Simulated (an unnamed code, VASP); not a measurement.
## Two plane-wave programs on Re

Contents of INCAR:

```
SYSTEM = Re
AGGAC = 1.0 ; AGGAX = 1.0
ALDAC = 0.0 ; ALDAX = 1.0
ALGO = Normal ; EDIFF = 1E-7
EDIFFG = -0.01 ; ENCUT = 560
GGA = B5 ; GGA_COMPAT = .FALSE.
IBRION = 2 ; ISIF = 3
ISMEAR = -1 ; LASPH = .TRUE.
LCHARG = .FALSE. ; LREAL = .FALSE.
LWAVE = .FALSE. ; NELM = 120
NELMIN = 4 ; NSW = 80
PREC = Accurate ; SIGMA = 0.1
```

KPOINTS

```
k-points
0
G
  13 13 7
  0 0 0
```

The input POSCAR:

```
Re
1.0
    2.7607987292      0.0000000000      0.0000000000
   -1.3803993646      2.3909218342      0.0000000000
    0.0000000000      0.0000000000      4.4582000000
Re
2
Direct
    0.3333333333      0.6666666667      0.2500000000
    0.6666666667      0.3333333333      0.7500000000
```

Input for the unnamed code:

```yaml
crystal:
  lattice:
    - [2.7607987292, 0.0, 0.0]
    - [-1.3803993646, 2.3909218342, 0.0]
    - [0.0, 0.0, 4.4582]
  atoms:
    - { symbol: Re, position: [0.3333333333, 0.6666666667, 0.25] }
    - { symbol: Re, position: [0.6666666667, 0.3333333333, 0.75] }
hamiltonian:
  xc: blyp
  pseudopotentials:
    kind: paw
    paw:
      Re: "pseudopotentials/Re.paw"
basis:
  ecutwfc: 420
  fft_grid_basis: typed
kpoints:
  mp_grid: { grid: [13, 13, 7], shift: [0, 0, 0] }
magnetization:
  spin_polarized: false
scf:
  occupations: { method: fermi_dirac, width: 0.1 }
relax:
  max_steps: 60
  f_tol: 0.01
  cell: {}
```

Alike in both runs: task relaxation of cell and atoms; functional BLYP; k mesh 13 × 13 × 7; occupations fermi-dirac, width 0.1 eV; no spin polarisation.

|  | VASP | unnamed code |
| --- | --- | --- |
| version | VASP 6.6.1 | unnamed code |
| potentials or method | VASP PAW PBE potentials, release 64 (Re_sv_GW) | plane waves (420 eV) with PAW, scalar-relativistic |
| plane-wave cutoff (eV) | 560 | 420 |
| valence electrons in the cell | 30 | 30 |

|  | VASP | unnamed code | unnamed code less VASP |
| --- | --- | --- | --- |
| relaxed volume (Å³/atom) | 15.52 | 15.53 | +0.012 |
| relaxed length of the cell vector where the two differ most in proportion (Å) | 4.524 | 4.526 | +0.0015 |

VASP's potentials were made for PBE, not for BLYP.

Spin-orbit coupling is off throughout.
